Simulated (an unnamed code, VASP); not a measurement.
**One calculation of Te2Mo, two programs**

Contents of POSCAR:

```
Te2Mo
1.0
    3.5624185427      0.0000000000      0.0000000000
   -1.7812092714      3.0851449569      0.0000000000
    0.0000000000      0.0000000000     31.5632657400
Te Mo
6 3
Direct
    0.0000000000      0.0000000000      0.0567620800
    0.3333333333      0.6666666667      0.2889862200
    0.3333333333      0.6666666667      0.8244042500
    0.3333333333      0.6666666667      0.1755957500
    0.3333333333      0.6666666667      0.7110137800
    0.0000000000      0.0000000000      0.9432379200
    0.3333333333      0.6666666667      0.0000000000
    0.0000000000      0.0000000000      0.2323060100
    0.0000000000      0.0000000000      0.7676939900
```

INCAR.step1

```
SYSTEM = Te2Mo
PREC = Accurate
ENCUT = 520
ISMEAR = -1
SIGMA = 0.05
LREAL = .False.
LASPH = .True.
NELM = 150
LMAXMIX = 4
LDAU = .True.
LDAUTYPE = 2
LDAUL = -1 2
LDAUU = 0 2
LDAUJ = 0 0
NBANDS = 49
GGA = PE
ALGO = Normal
EDIFF = 1E-4
LWAVE = .True.
LCHARG = .False.
```

Contents of INCAR.step2:

```
SYSTEM = Te2Mo
PREC = Accurate
ENCUT = 520
EDIFF = 1E-7
ISMEAR = -1
SIGMA = 0.05
LREAL = .False.
LASPH = .True.
NELM = 150
ALGO = Normal
ISIF = 2
LWAVE = .False.
LCHARG = .False.
LMAXMIX = 4
LDAU = .True.
LDAUTYPE = 2
LDAUL = -1 2
LDAUU = 0 2
LDAUJ = 0 0
LDAUPRINT = 1
METAGGA = R2SCAN
LMIXTAU = .True.
NBANDS = 49
ISTART = 1
```

KPOINTS

```
regular mesh
0
Gamma
  7 7 1
  0 0 0
```

File input.yaml:

```yaml
crystal:
  lattice:
    - [3.5624185427, 0.0, 0.0]
    - [-1.7812092714, 3.0851449569, 0.0]
    - [0.0, 0.0, 31.56326574]
  atoms:
    - { symbol: Te, position: [0.0, 0.0, 0.05676208] }
    - { symbol: Te, position: [0.3333333333, 0.6666666667, 0.28898622] }
    - { symbol: Te, position: [0.3333333333, 0.6666666667, 0.82440425] }
    - { symbol: Te, position: [0.3333333333, 0.6666666667, 0.17559575] }
    - { symbol: Te, position: [0.3333333333, 0.6666666667, 0.71101378] }
    - { symbol: Te, position: [0.0, 0.0, 0.94323792] }
    - { symbol: Mo, position: [0.3333333333, 0.6666666667, 0.0] }
    - { symbol: Mo, position: [0.0, 0.0, 0.23230601] }
    - { symbol: Mo, position: [0.0, 0.0, 0.76769399] }
hamiltonian:
  xc: r2scan
  pseudopotentials: { kind: paw }
  hubbard: { sites: [{ species: Mo, l: d, u_eff: 2.0 }] }
kpoints:
  mp_grid: { grid: [7, 7, 1] }
scf:
  occupations: { method: fermi_dirac, width: 0.05 }
output:
  forces: true
  stress: true
  eigenvalues: true
  write_density: true
  write_potential: true
  elf: true
  volumetric_format: npy
```

Alike in both runs: task single point; functional r2SCAN; k mesh 7 × 7 × 1; occupations fermi-dirac, width 0.05 eV; no spin polarisation; Hubbard terms Mo d U = 2.0 eV.

```csv
,VASP,unnamed code
version,VASP 6.6.1,unnamed code
potentials or method,"VASP PAW PBE potentials, release 64 (Te, Mo_sv)",unnamed-code PAW
plane-wave cutoff (eV),520,500
valence electrons in the cell,78,138
```

|  | VASP | unnamed code | unnamed code less VASP |
| --- | --- | --- | --- |
| gap on the k mesh at the Fermi level (eV) | 1.24 | 1.25 | +0.004 |
| least direct gap on the mesh (eV) | 1.39 | 1.35 | -0.037 |
| rms of the force components (eV/Å) | 0.055 | 0.023 | -0.0323 |

VASP's potentials were made for PBE, not for r2SCAN. The programs project onto different local orbitals, so the same U acts differently, and such runs can settle in different states. Atom by atom the forces differ by 0.076 eV/Å (rms over components). VASP's potentials hold 78 valence electrons a cell and the unnamed code's 138, so a difference there can come from the potentials and not from the codes.

Neither program's run includes spin-orbit coupling. Noted on the unnamed code's run: odd divisions of the mesh miss points on the zone boundary, where band edges often lie, so the gap on the mesh can be too wide.

Time and hardware:

|  | VASP | unnamed code |
| --- | --- | --- |
| wall time | not given | 21 s |
| run on | 1 core | 4 threads |
| processor | virtual AMD Turin | Arm Neoverse V1 |
| launch command | `mpirun -np 1 vasp_std > vasp.out` | `dft run input.yaml --threads 4 --pin off --max-ram 11264MiB --backend cpu --events-out ev --progress --plain --runs-dir out` |

Each run was timed once on a host shared with other jobs, which can slow it. A run may also have computed things that aren't shown. The unnamed code was a development build.
